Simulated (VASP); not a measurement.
# Pt (Im-3m) in VASP: single point with PBEsol

Aim: the single point of Pt with PBEsol.

Everything below comes from runs of VASP 6.6.1. Logs are shortened: lines on timing, memory, paths and dates and some standing lists are left out, and cuts for length are marked.

**1. The cell of the first run**

It takes space group Im-3m (No. 229, cubic). The conventional cell has a = 3.121 Å, b = 3.121 Å, c = 3.121 Å, α = 90.00°, β = 90.00°, γ = 90.00°. Pt (site symmetry m-3m) has 14 Pt at 2.70 to 3.12 Å within 3.6 Å.

This isn't the form of Pt at room conditions, which is fcc.

**2. Single point, PBEsol**

INCAR reads:

```
PREC = Accurate ; ENCUT = 500
EDIFF = 1E-6 ; ISMEAR = 0
SIGMA = 0.1 ; LREAL = F
LASPH = T ; NELM = 120
ALGO = Normal ; ISIF = 2
LWAVE = F ; LCHARG = F
GGA = PS ; NBANDS = 11
GGA_COMPAT = F
```

KPOINTS reads:

```
regular mesh
0
Gamma
  18 18 18
```

POSCAR reads:

```
Pt
1.0
   -1.5604706009      1.5604706009      1.5604706009
    1.5604706009     -1.5604706009      1.5604706009
    1.5604706009      1.5604706009     -1.5604706009
Pt
1
Direct
    0.0000000000      0.0000000000      0.0000000000
```

Potentials or basis: VASP PAW PBE potentials, release 64 (Pt).

Command:

```sh
$ cat potpaw_PBE.64/Pt/POTCAR > POTCAR
$ mpirun -np 1 vasp_std > vasp.out
```

OUTCAR:

```text
PREC = Accurate
   ENCUT = 500
   EDIFF = 1E-6
   ISMEAR = 0
   LREAL = F
   LASPH = T
   NELM = 120
   ISIF = 2
   GGA = PS

 ion  position               nearest neighbor table
   1  0.000  0.000  0.000-

  LATTYP: Found a body centered cubic cell.
 ALAT       =     3.1209412018

  Lattice vectors:

 A1 = (  -1.5604706009,   1.5604706009,   1.5604706009)
 A2 = (   1.5604706009,  -1.5604706009,   1.5604706009)
 A3 = (   1.5604706009,   1.5604706009,  -1.5604706009)

Analysis of symmetry for initial positions (statically):
=====================================================================
 Subroutine PRICEL returns:
 Original cell was already a primitive cell.

 Routine SETGRP: Setting up the symmetry group for a
 body centered cubic supercell.

 Subroutine GETGRP returns: Found 48 space group operations
 (whereof 48 operations were pure point group operations)
 out of a pool of 48 trial point group operations.

The static configuration has the point symmetry O_h .

Analysis of symmetry for dynamics (positions and initial velocities):
=====================================================================
 Subroutine PRICEL returns:
 Original cell was already a primitive cell.

 Routine SETGRP: Setting up the symmetry group for a
 body centered cubic supercell.

 Subroutine GETGRP returns: Found 48 space group operations
 (whereof 48 operations were pure point group operations)
 out of a pool of 48 trial point group operations.

The dynamic configuration has the point symmetry O_h .

 Subroutine INISYM returns: Found 48 space group operations
 (whereof 48 operations are pure point group operations),
 and found     1 'primitive' translations

----------------------------------------------------------------------------------------

                                     Primitive cell

  volume of cell :      15.1994

  direct lattice vectors                    reciprocal lattice vectors
    -1.560470601  1.560470601  1.560470601     0.000000000  0.320416161  0.320416161
     1.560470601 -1.560470601  1.560470601     0.320416161  0.000000000  0.320416161
     1.560470601  1.560470601 -1.560470601     0.320416161  0.320416161  0.000000000

  length of vectors
     2.702814364  2.702814364  2.702814364     0.453136881  0.453136881  0.453136881

  position of ions in fractional coordinates (direct lattice)
     0.000000000  0.000000000  0.000000000

  ion indices of the primitive-cell ions
   primitive index   ion index
                 1           1

----------------------------------------------------------------------------------------

 KPOINTS: regular mesh

Automatic generation of k-mesh.
 Grid dimensions read from file:
 generate k-points for:   18   18   18

 Generating k-lattice:

  Cartesian coordinates                     Fractional coordinates (reciprocal lattice)
     0.000000000  0.017800898  0.017800898     0.055555556  0.000000000  0.000000000
     0.017800898  0.000000000  0.017800898     0.000000000  0.055555556  0.000000000
     0.017800898  0.017800898  0.000000000     0.000000000  0.000000000  0.055555556

  Length of vectors
     0.025174271  0.025174271  0.025174271

  Shift w.r.t. Gamma in fractional coordinates (k-lattice)
     0.000000000  0.000000000  0.000000000

 Subroutine IBZKPT returns following result:
 ===========================================

 Found    195 irreducible k-points:

 Following reciprocal coordinates:
            Coordinates               Weight
  0.000000  0.000000  0.000000      1.000000
  0.055556  0.000000  0.000000     12.000000
  0.111111  0.000000  0.000000     12.000000
  0.166667  0.000000  0.000000     12.000000
  0.222222  0.000000  0.000000     12.000000
  0.277778  0.000000  0.000000     12.000000
[... 16 lines left out ...]
  0.333333  0.111111  0.000000     48.000000
  0.388889  0.111111  0.000000     48.000000
 [... further k-points ...]
   k-points           NKPTS =    195   k-points in BZ     NKDIM =    195   number of bands    NBANDS=     11
   number of dos      NEDOS =    301   number of ions     NIONS =      1
   total plane-waves  NPLWV =   8000
   dimension x,y,z NGX =    20 NGY =   20 NGZ =   20
   dimension x,y,z NGXF=    40 NGYF=   40 NGZF=   40
   ions per type =               1
   NGX,Y,Z   is equivalent  to a cutoff of  12.30, 12.30, 12.30 a.u.
   NGXF,Y,Z  is equivalent  to a cutoff of  24.60, 24.60, 24.60 a.u.
 SYSTEM =  unknown system
   PREC   = accura    normal or accurate (medium, high low for compatibility)
   ISTART =      0    job   : 0-new  1-cont  2-samecut
   ICHARG =      2    charge: 1-file 2-atom 10-const
   ISPIN  =      1    spin polarized calculation?
   LNONCOLLINEAR =      F non collinear calculations
   LSORBIT =      F    spin-orbit coupling
   LASPH  =      T    aspherical Exc in radial PAW
   ENCUT  =  500.0 eV  36.75 Ry    6.06 a.u.   4.93  4.93  4.93*2*pi/ulx,y,z
   NELM   =    120;   NELMIN=  2; NELMDL= -5     # of ELM steps
   EDIFF  = 0.1E-05   stopping-criterion for ELM
   LREAL  =      F    real-space projection
   EDIFFG = 0.1E-04   stopping-criterion for IOM
   NSW    =      0    number of steps for IOM
   IBRION =     -1    ionic relax: 0-MD 1-quasi-New 2-CG
   NFREE  =      0    steps in history (QN), initial steepest desc. (CG)
   ISIF   =      2    stress and relaxation
   ISYM   =      2    0-nonsym 1-usesym 2-fastsym
   POTIM  = 0.5000    time-step for ionic-motion
   TEBEG  =    0.0;   TEEND  =   0.0 temperature during run
   PSTRESS=    0.0 pullay stress
   NELECT =      10.0000    total number of electrons
   NUPDOWN=      -1.0000    fix difference up-down
   EMIN   =  10.00;   EMAX   =-10.00  energy-range for DOS
   EFERMI =   0.00;   METHOD = LEGACY
   ISMEAR =     0;   SIGMA  =   0.10  broadening in eV -4-tet -1-fermi 0-gaus
   EFERMI_NEDOS =   21; number of points for ismear=-14 and -15
   IALGO  =     38    algorithm
   IMIX   =      4    mixing-type and parameters
     AMIX     =   0.40;   BMIX     =  1.00
     AMIX_MAG =   1.60;   BMIX_MAG =  1.00
  volume/ion in A,a.u.               =      15.20       102.57
  Fermi-wavevector in a.u.,A,eV,Ry     =   1.423855  2.690697 27.583967  2.027364
  Thomas-Fermi vector in A             =   2.544409
   LORBIT       =      0    0 simple, 1 ext, 2 COOP (PROOUT), +10 PAW based schemes
   GGA     = PS    functional components
   LHFCALC =     F    Hartree Fock is set to
   AEXX    =    0.0000 exact exchange contribution
   IVDW    =     0    specifies the selected vdW correction
   LEPSILON=     F    determine dielectric tensor
   LRPA    =     F    only Hartree local field effects (RPA)
 non-spin polarized calculation
 Gauss-broadening in eV      SIGMA  =   0.10
  energy-cutoff  :      500.00
  volume of cell :       15.20
 maximum number of plane-waves:       397
   NGX =  9   NGY =  9   NGZ =  9

 number of electron      10.0000000 magnetization

 number of electron       9.9999997 magnetization

 Free energy of the ion-electron system (eV)
  ---------------------------------------------------
  ext. energy  EPLUGINS =         0.00000000
  ---------------------------------------------------
  free energy    TOTEN  =        -6.85826878 eV

  energy without entropy =       -6.85529699  energy(sigma->0) =       -6.85678289

 E-fermi :  10.7648     XC(G=0): -13.5751

 val. band max:       10.7592459838   @ k =  -0.3889   0.3889   0.2222
 cond. band min:      10.7850621153   @ k =  -0.3889   0.5000   0.0556
 fundamental gap:      0.0258161316
 Fermi energy:        10.7648287028

 k-point     1 :       0.0000    0.0000    0.0000
  band No.  band energies     occupation
      1       0.7507      2.00000
      2       7.0180      2.00000
      3       7.0180      2.00000
      4       7.0180      2.00000
      5       9.6806      2.00000
      6       9.6806      2.00000
      7      27.7940      0.00000
      8      27.7940      0.00000
      9      27.7940      0.00000
     10      38.2954      0.00000
     11      38.2954      0.00000

 k-point     2 :       0.0556    0.0000    0.0000
  band No.  band energies     occupation
      1       0.8816      2.00000
      2       6.9648      2.00000
      3       7.0176      2.00000
      4       7.1246      2.00000
      5       9.6097      2.00000
      6       9.6840      2.00000
      7      27.8616      0.00000
      8      27.9217      0.00000
      9      27.9896      0.00000
     10      36.4554      0.00000
     11      37.0697      0.00000

 k-point     3 :       0.1111    0.0000    0.0000
  band No.  band energies     occupation
      1       1.2630      2.00000
      2       6.8147      2.00000
      3       7.0083      2.00000
      4       7.4399      2.00000
      5       9.4401      2.00000
      6       9.6961      2.00000
      7      27.9801      0.00000
      8      28.1455      0.00000
      9      28.5626      0.00000
     10      34.7475      0.00000
     11      35.2136      0.00000

 k-point     4 :       0.1667    0.0000    0.0000
  band No.  band energies     occupation
      1       1.8558      2.00000
      2       6.5934      2.00000
      3       6.9811      2.00000
      4       7.9489      2.00000
      5       9.2745      2.00000
      6       9.7216      2.00000
      7      27.8763      0.00000
      8      27.8996      0.00000
      9      29.4738      0.00000
     10      33.7810      0.00000
     11      33.7956      0.00000
[... 239 lines left out ...]
 k-point    22 :       0.2778    0.1111    0.0000
  band No.  band energies     occupation
      1       3.9891      2.00000
      2       5.9146      2.00000
      3       7.2124      2.00000
      4       9.2302      2.00000
      5      10.0147      2.00000
      6      11.0094      0.00054
      7      22.0277      0.00000
      8      25.4147      0.00000
      9      28.2059      0.00000
     10      32.4593      0.00000
     11      36.1543      0.00000

 k-point    23 :       0.3333    0.1111    0.0000
  band No.  band energies     occupation
      1       4.1042      2.00000
      2       5.7438      2.00000
      3       7.9670      2.00000
      4       9.4054      2.00000
      5      10.1433      2.00000
      6      12.0213      0.00000
      7      19.8163      0.00000
      8      24.6448      0.00000
      9      27.1152      0.00000
     10      33.6443      0.00000
     11      35.9463      0.00000

 k-point    24 :       0.3889    0.1111    0.0000
  band No.  band energies     occupation
      1       4.0905      2.00000
      2       5.6378      2.00000
      3       8.6328      2.00000
      4       9.4683      2.00000
      5      10.4177      2.00000
      6      12.9614      0.00000
      7      17.9745      0.00000
      8      24.1300      0.00000
      9      26.3377      0.00000
     10      34.4862      0.00000
     11      35.5049      0.00000

 [... further k-points ...]

------------------------ aborting loop because EDIFF is reached ----------------------------------------

  FORCE on cell =-STRESS in cart. coord.  units (eV):
  Direction    XX          YY          ZZ          XY          YZ          ZX
  --------------------------------------------------------------------------------------
  -------------------------------------------------------------------------------------
  Total       -0.0388633     -0.0388633     -0.0388633      0.0000000      0.0000000     -0.0000000
  in kB       -4.0966024     -4.0966024     -4.0966024      0.0000000      0.0000000     -0.0000000
  external PRESSURE =      -4.0966024 kB  Pullay stress =       0.0000000 kB

 VOLUME and BASIS-vectors are now :
 -----------------------------------------------------------------------------
  energy-cutoff  :      500.00
  volume of cell :       15.20
      direct lattice vectors                 reciprocal lattice vectors
    -1.560470601  1.560470601  1.560470601     0.000000000  0.320416161  0.320416161
     1.560470601 -1.560470601  1.560470601     0.320416161  0.000000000  0.320416161
     1.560470601  1.560470601 -1.560470601     0.320416161  0.320416161  0.000000000

 POSITION                                       TOTAL-FORCE (eV/Angst)
 -----------------------------------------------------------------------------------
      0.00000      0.00000      0.00000         0.000000      0.000000     -0.000000
 -----------------------------------------------------------------------------------
    total drift:                                0.000000     -0.000000      0.000000

  FREE ENERGIE OF THE ION-ELECTRON SYSTEM (eV)
  ---------------------------------------------------
  free  energy   TOTEN  =        -6.8582687782 eV

  energy  without entropy=       -6.8552969922  energy(sigma->0) =       -6.85678289
```

It took 19 s on 1 thread of Intel Xeon (Emerald Rapids), shared host; peak memory 0.15 GiB.

Results:

* Free energy: -6.8583 eV
* Pressure: -0.4 GPa
* Band gap on the k mesh: zero (bands 5 and 6 overlap by 2.25 eV)

Levels at points of the mesh, in eV from the Fermi level:
```
           k point  band 2  band 3  band 4  band 5  band 6  band 7  band 8  band 9
(0.00, 0.00, 0.00)   -3.75   -3.75   -3.75   -1.08   -1.08   17.03   17.03   17.03
(0.50, 0.00, 0.00)   -5.27   -1.28   -0.73    0.04    1.10    6.56   13.20   16.09
(0.50, 0.50, 0.50)   -6.51    0.53    0.53    0.53    7.65    7.65    7.65   13.25
```

Caveat: the PAW data sets were made with another functional, which shifts forces and pressure a little; spin-orbit coupling is left out, which moves the levels of the heavy elements.

The gap in the log of VASP goes by the Fermi energy; the results here count the filled bands.